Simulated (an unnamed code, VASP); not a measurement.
SrMo: VASP beside the unnamed code

```
Sr Mo
1.0
     2.81965   -6.03341    0.00000
     2.81965    6.03341    0.00000
     0.00000    0.00000    3.54629
Sr Mo
2 2
Direct
  0.64100 0.35900 0.75000
  0.35900 0.64100 0.25000
  0.93521 0.06479 0.75000
  0.06479 0.93521 0.25000
```

Alike in both runs: task relaxation of cell and atoms; functional PBE; k mesh 4 × 4 × 6; occupations gaussian, width 0.1 eV; no spin polarisation.

|  | VASP | unnamed code |
| --- | --- | --- |
| version | VASP 6.6.1 | unnamed code |
| potentials or method | VASP PAW PBE potentials, release 64 (Sr_sv, Mo_sv) | scalar-relativistic, plane waves, PAW |
| plane-wave cutoff (eV) | 600 | 420 |
| valence electrons in the cell | 48 | 48 |

```tsv
	VASP	unnamed code	unnamed code less VASP
gap on the k mesh at the Fermi level, each at its own relaxed structure (eV)	none	none	-
relaxed volume (Å³/atom)	29.97	29.95	-0.028
relaxed length of the cell vector where the two differ most in proportion (Å)	3.621	3.625	+0.0032
```

A gap of «none» marks a metal or a gap that the smearing closes.

Cost of the runs:

- unnamed code: 29 s of wall time on 1 thread of an Arm Neoverse V2, started by `dft run input.yaml --threads 1 --pin off --max-ram 2560MiB --backend cpu --events-out ev --progress --plain --runs-dir out`.

Each time is that of a single run on a host shared with other jobs, which can slow it. The unnamed code's time covers its whole relaxation, of 5 steps. The unnamed code was a development build.
